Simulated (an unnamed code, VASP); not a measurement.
One calculation of AgSn2SeI3, two programs

```
Ag Sn Se I
1.0
     7.38453    0.00000    0.00000
    -3.69227    6.39519    0.00000
     0.00000    0.00000    6.00419
Ag Sn Se I
1 2 1 3
Direct
  0.00000 0.00000 0.00000
  0.33333 0.66667 0.50000
  0.66667 0.33333 0.50000
  0.00000 0.00000 0.50000
  0.50000 0.00000 0.50000
  0.00000 0.50000 0.50000
  0.50000 0.50000 0.50000
```

Alike in both runs: task relaxation of cell and atoms; functional PBE; k mesh 2 × 2 × 2; occupations gaussian, width 0.15 eV; no spin polarisation.

```csv
,VASP,unnamed code
version,VASP 6.6.1,unnamed code
potentials or method,"VASP PAW PBE potentials, release 64 (Ag, Sn_d, Se, I), cutoff 600 eV","scalar-relativistic, plane waves, PAW"
valence electrons in the cell,66,114
```

|  | VASP | unnamed code | unnamed code less VASP |
| --- | --- | --- | --- |
| gap on the k mesh at the Fermi level, each at its own relaxed structure (eV) | none | none | - |
| relaxed volume (Å³/atom) | 63.89 | 65.33 | +1.446 |
| relaxed cell length with the largest relative difference (Å) | 10.405 | 10.547 | +0.1421 |

A gap of «none» marks a metal or a gap that the smearing closes. VASP's potentials hold 66 valence electrons a cell and the unnamed code's 114, so a difference there can come from the potentials and not from the codes.

The k mesh is coarse, so the values compare programs but aren't converged. Neither program's run includes spin-orbit coupling. Noted on VASP's run: the volume moved by over 15 %.

Run times:

- unnamed code: 123 s of wall time on 1 thread of an Arm Neoverse V1, started by `dft run input.yaml --threads 1 --pin off --max-ram 2560MiB --backend cpu --events-out ev --progress --plain --runs-dir out`.

Each run was timed once on a shared host, so it is rough. The unnamed code's time covers its whole relaxation, of 16 steps. The unnamed code was a development build. These times show the scale of the cost.
